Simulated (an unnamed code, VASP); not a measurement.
SrAl2Os: VASP beside the unnamed code

```
Sr Al Os
1.0
     3.17742    0.00000    0.00000
     0.00000    3.17742    0.00000
     0.00000    0.00000    7.79857
Sr Al Os
1 2 1
Direct
  0.50000 0.50000 0.00000
  0.00000 0.00000 0.67450
  0.00000 0.00000 0.32550
  0.50000 0.50000 0.50000
```

Change from the starting cell: the structure that the rattled cell fell into.

Alike in both runs: task relaxation of cell and atoms; functional PBE; k mesh 14 × 14 × 6; occupations gaussian, width 0.1 eV; no spin polarisation.

|  | VASP | unnamed code |
| --- | --- | --- |
| version | VASP 6.6.1 | unnamed code |
| potentials or method | VASP PAW PBE potentials, release 64 (Sr_sv, Al, Os) | scalar-relativistic, plane waves, PAW |
| plane-wave cutoff (eV) | 600 | 420 |
| valence electrons in the cell | 24 | 32 |

The unnamed code gave:

| Property | Result |
| --- | --- |
| gap on the k mesh at the Fermi level, each at its own relaxed structure (eV) | none |
| relaxed volume (Å³/atom) | 19.76 |
| relaxed length of the cell vector where the two differ most in proportion (Å) | 3.184 |

Problem. What did VASP give for the same quantities?

Solution. gap on the k mesh at the Fermi level, each at its own relaxed structure (eV): none; relaxed volume (Å³/atom): 19.77; relaxed length of the cell vector where the two differ most in proportion (Å): 3.186.

A gap of «none» marks a metal or a gap that the smearing closes. VASP's potentials hold 24 valence electrons a cell and the unnamed code's 32, so a difference there can come from the potentials and not from the codes.

Spin-orbit coupling is off throughout.

Run times:

- unnamed code: 57 s of wall time on 1 thread of an Arm Neoverse V1, started by `dft run input.yaml --threads 1 --pin off --max-ram 2048MiB --backend cpu --events-out ev --progress --plain --runs-dir out`.

Each time is that of a single run on a shared host, so it is rough. The unnamed code's time covers its whole relaxation, of 4 steps. The unnamed code was a development build. These times show the scale of the cost.
